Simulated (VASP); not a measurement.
# Ca (Fm-3m) in VASP: further runs, part 2 of 2

VASP 6.6.1.

### Step 4. Equation of state, AM05

Contents of POSCAR.step1:

```
Ca
1.0
    0.0000000000      2.7077254011      2.7077254011
    2.7077254011      0.0000000000      2.7077254011
    2.7077254011      2.7077254011      0.0000000000
Ca
1
Direct
    0.0000000000      0.0000000000      0.0000000000
```

Contents of POSCAR.step2:

```
Ca
1.0
    0.0000000000      2.7371595050      2.7371595050
    2.7371595050      0.0000000000      2.7371595050
    2.7371595050      2.7371595050      0.0000000000
Ca
1
Direct
    0.0000000000      0.0000000000      0.0000000000
```

Contents of POSCAR.step3:

```
Ca
1.0
    0.0000000000      2.7659738278      2.7659738278
    2.7659738278      0.0000000000      2.7659738278
    2.7659738278      2.7659738278      0.0000000000
Ca
1
Direct
    0.0000000000      0.0000000000      0.0000000000
```

Contents of POSCAR.step4:

```
Ca
1.0
    0.0000000000      2.7942000000      2.7942000000
    2.7942000000      0.0000000000      2.7942000000
    2.7942000000      2.7942000000      0.0000000000
Ca
1
Direct
    0.0000000000      0.0000000000      0.0000000000
```

Contents of POSCAR.step5:

```
Ca
1.0
    0.0000000000      2.8218671459      2.8218671459
    2.8218671459      0.0000000000      2.8218671459
    2.8218671459      2.8218671459      0.0000000000
Ca
1
Direct
    0.0000000000      0.0000000000      0.0000000000
```

Contents of POSCAR.step6:

```
Ca
1.0
    0.0000000000      2.8490021484      2.8490021484
    2.8490021484      0.0000000000      2.8490021484
    2.8490021484      2.8490021484      0.0000000000
Ca
1
Direct
    0.0000000000      0.0000000000      0.0000000000
```

Contents of POSCAR.step7:

```
Ca
1.0
    0.0000000000      2.8756298801      2.8756298801
    2.8756298801      0.0000000000      2.8756298801
    2.8756298801      2.8756298801      0.0000000000
Ca
1
Direct
    0.0000000000      0.0000000000      0.0000000000
```

Contents of INCAR:

```
SYSTEM = Ca
GGA = AM
ISMEAR = 1
SIGMA = 0.1
LWAVE = .False.
LCHARG = .False.
ISIF = 2
NSW = 0
ENCUT = 450
PREC = Accurate
LASPH = .True.
LREAL = .False.
ALGO = Normal
EDIFF = 1E-7
NELM = 120
GGA_COMPAT = .False.
```

Contents of KPOINTS:

```
k-points
0
Gamma
  10 10 10
```

Potentials or basis: VASP PAW PBE potentials, release 64 (Ca_sv_GW).

Launch:

```bash
> cat potpaw_PBE.64/Ca_sv_GW/POTCAR > POTCAR
> cp POSCAR.step1 POSCAR
> mpirun -np 1 vasp_std > vasp.out
> cp POSCAR.step2 POSCAR
> mpirun -np 1 vasp_std > vasp.out
> cp POSCAR.step3 POSCAR
> mpirun -np 1 vasp_std > vasp.out
> cp POSCAR.step4 POSCAR
> mpirun -np 1 vasp_std > vasp.out
> cp POSCAR.step5 POSCAR
> mpirun -np 1 vasp_std > vasp.out
> cp POSCAR.step6 POSCAR
> mpirun -np 1 vasp_std > vasp.out
> cp POSCAR.step7 POSCAR
> mpirun -np 1 vasp_std > vasp.out
```

Run time: 2.5 min. Hardware: 1 thread of Intel Xeon Platinum 8259CL at 2.50GHz (Skylake/Cascade Lake), shared host; peak memory 0.16 GiB.

Results (log left out):

| Quantity | Value |
| --- | --- |
| Equilibrium volume | 41.28 Å³/atom |
| Bulk modulus | 18.2 GPa |
| Pressure derivative of the bulk modulus | 3.3 |

Energy against volume, from the lowest point:
| volume (Å³/atom) | energy (meV/atom) |
| --- | --- |
| 39.705 | 3.48 |
| 41.014 | 0.00 |
| 42.323 | 1.29 |
| 43.632 | 6.84 |
| 44.941 | 16.14 |
| 46.250 | 28.65 |
| 47.559 | 43.96 |

Caveat: the PAW data sets were made with another functional, which shifts forces and pressure a little.

### Step 5. Elastic constants, PBE+D3(BJ)

Contents of INCAR:

```
  ALGO = Normal
  EDIFF = 1E-8
  ENCUT = 500
  GGA = PE
  GGA_COMPAT = F
  IBRION = 6
  ISIF = 3
  ISMEAR = 0
  IVDW = 12
  LASPH = T
  LCHARG = T
  LREAL = F
  LWAVE = F
  NELM = 120
  NFREE = 2
  NSW = 1
  POTIM = 0.015
  PREC = Accurate
  SIGMA = 0.15
```

Contents of KPOINTS:

```
k-points
0
Gamma
  6 6 6
```

Contents of POSCAR:

```
Ca
1.0
    0.0000000000      2.7942000000      2.7942000000
    2.7942000000      0.0000000000      2.7942000000
    2.7942000000      2.7942000000      0.0000000000
Ca
1
Direct
    0.0000000000      0.0000000000      0.0000000000
```

Potentials or basis: VASP PAW PBE potentials, release 64 (Ca_sv).

Launch:

```bash
> cat potpaw_PBE.64/Ca_sv/POTCAR > POTCAR
> mpirun -np 1 vasp_std > vasp.out
```

Run time: 4.2 min. Hardware: 1 thread of Intel Xeon Platinum 8488C (Sapphire Rapids), shared host; peak memory 0.22 GiB.

The run converged. Its results:

```
Elastic constants C11, C12, C44 : 10, 16, 8 GPa
Voigt bulk modulus              : 14 GPa
Dispersion energy per atom      : -0.222 eV
```

Elastic tensor in Voigt notation (GPa, in the Cartesian axes of the cell as first typed):
```
10 16 16  0  0  0
16 10 16  0  0  0
16 16 10  0  0  0
 0  0  0  8  0  0
 0  0  0  0  8  0
 0  0  0  0  0  8
```

Clamped-ion elastic tensor (GPa):
```
10 16 16  0  0  0
16 10 16  0  0  0
16 16 10  0  0  0
 0  0  0  8  0  0
 0  0  0  0  8  0
 0  0  0  0  0  8
```

Pressure term: the cell is under a tension of 1.4 GPa (a pressure of −1.4 GPa), the mean of the first three numbers on the first "in kB" line of OUTCAR. With IBRION = 6, VASP's tables follow a convention in which the nine constants of the upper-left block (C11, C12, …, C33) lack the cell's pressure, while stability, moduli and sound speeds follow from the slopes of stress against strain, which include it. So 1.4 GPa was taken from those nine, and the others, such as C44, are unchanged. That makes C11 10 GPa in place of 11, and the Voigt bulk modulus 14 GPa in place of 15.

Caveat: the cell is under stress, which shifts elastic constants; the elastic tensor has a negative eigenvalue, so either the cell is unstable as it stands or the mesh is too thin.

### Step 6. Single point, PBEsol+D3(BJ) (41.89 Å³/atom)

This run uses another cell than the first one, of 41.89 Å³/atom.

Contents of POSCAR:

```
Ca
1.0
    0.0000000000      2.7564359100      2.7564359100
    2.7564359100      0.0000000000      2.7564359100
    2.7564359100      2.7564359100      0.0000000000
Ca
1
Direct
    0.0000000000      0.0000000000      0.0000000000
```

Contents of INCAR.step1:

```
ALGO = Normal ; EDIFF = 1E-6
ENCUT = 400 ; GGA = PS
GGA_COMPAT = F ; ISIF = 2
ISMEAR = 0 ; IVDW = 12
LASPH = T ; LCHARG = T
LORBIT = 11 ; LREAL = F
LWAVE = F ; NBANDS = 11
NEDOS = 2001 ; NELM = 120
PREC = Accurate ; SIGMA = 0.15
```

Contents of KPOINTS.step1:

```
k-points
0
Gamma
  8 8 8
```

Contents of INCAR.step2:

```
ALGO = Normal ; EDIFF = 1E-6
ENCUT = 400 ; GGA = PS
GGA_COMPAT = F ; ICHARG = 11
ISIF = 2 ; ISMEAR = -5
IVDW = 12 ; LASPH = T
LCHARG = F ; LORBIT = 11
LREAL = F ; LWAVE = F
NBANDS = 11 ; NEDOS = 1001
NELM = 120 ; PREC = Accurate
SIGMA = 0.15
```

Contents of KPOINTS.step2:

```
k-points
0
Gamma
  12 12 12
```

Potentials or basis: VASP PAW PBE potentials, release 64 (Ca_sv).

Launch:

```bash
> cat potpaw_PBE.64/Ca_sv/POTCAR > POTCAR
> cp INCAR.step1 INCAR
> cp KPOINTS.step1 KPOINTS
> mpirun -np 1 vasp_std > vasp.out
> cp INCAR.step2 INCAR
> cp KPOINTS.step2 KPOINTS
> mpirun -np 1 vasp_std > vasp.out
```

Run time: 10 s. Hardware: 1 thread of Intel Xeon 6975P-C (Granite Rapids), shared host; peak memory 0.16 GiB.

The run converged. Its results:

* Valence electrons inside the program's atomic spheres: Ca 8.08
* Dispersion energy per atom: -0.241 eV

Levels at points of the mesh, in eV from the Fermi level:
```
           k point  band 3  band 4  band 5  band 6  band 7  band 8
(0.00, 0.00, 0.00)  -22.82  -22.82   -4.05    2.33    2.33    2.33
(0.50, 0.00, 0.00)  -22.84  -22.84   -1.01   -0.16    2.22    2.22
(0.50, 0.50, 0.00)  -22.87  -22.87   -0.47    0.56    0.97    4.12
```

Caveat: the PAW data sets were made with another functional, which shifts forces and pressure a little; tetrahedron occupations give inexact forces and stress in metals.
